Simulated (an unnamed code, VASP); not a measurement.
**One calculation of Na, two programs**

```
CELL_PARAMETERS angstrom
3.76700 0.00000 0.00000
-1.88350 3.26232 0.00000
0.00000 0.00000 5.84630
ATOMIC_POSITIONS crystal
Na 0.33333 0.66667 0.25000
Na 0.66667 0.33333 0.75000
```

Change from the starting cell: strain +0.000 along x and y, -0.050 along z, atoms carried along.

Alike in both runs: task single point; functional r2SCAN; k mesh 12 × 12 × 8; occupations gaussian, width 0.15 eV; no spin polarisation.

|  | VASP | unnamed code |
| --- | --- | --- |
| version | VASP 6.6.1 | unnamed code |
| potentials or method | VASP PAW PBE potentials, release 64 (Na_pv) | scalar-relativistic, plane waves, PAW |
| plane-wave cutoff (eV) | 520 | 500 |
| valence electrons in the cell | 14 | 18 |

|  | VASP | unnamed code | unnamed code less VASP |
| --- | --- | --- | --- |
| gap on the k mesh at the Fermi level (eV) | none | none | - |
| pressure (GPa) | 0.4 | 0.4 | -0.01 |
| traceless stress, the component that is largest in VASP (GPa) | 0.38 | 0.38 | -0.001 |

VASP's potentials were made for PBE, not for r2SCAN. A gap of «none» marks a metal or a gap that the smearing closes. VASP's potentials hold 14 valence electrons a cell and the unnamed code's 18, so a difference there can come from the potentials and not from the codes.

Cost of the runs:

|  | VASP | unnamed code |
| --- | --- | --- |
| wall time | not given | 9.7 s |
| run on | 1 core | 1 thread |
| processor | virtual AMD Turin | Arm Neoverse V1 |
| launch command | `mpirun -np 1 vasp_std > vasp.out` | `dft run input.yaml --threads 1 --pin off --max-ram 2560MiB --backend cpu --events-out ev --progress --plain --runs-dir out` |

Each run was timed once on a host shared with other jobs, which can slow it. A run may also have computed things that aren't shown. The unnamed code was a development build.
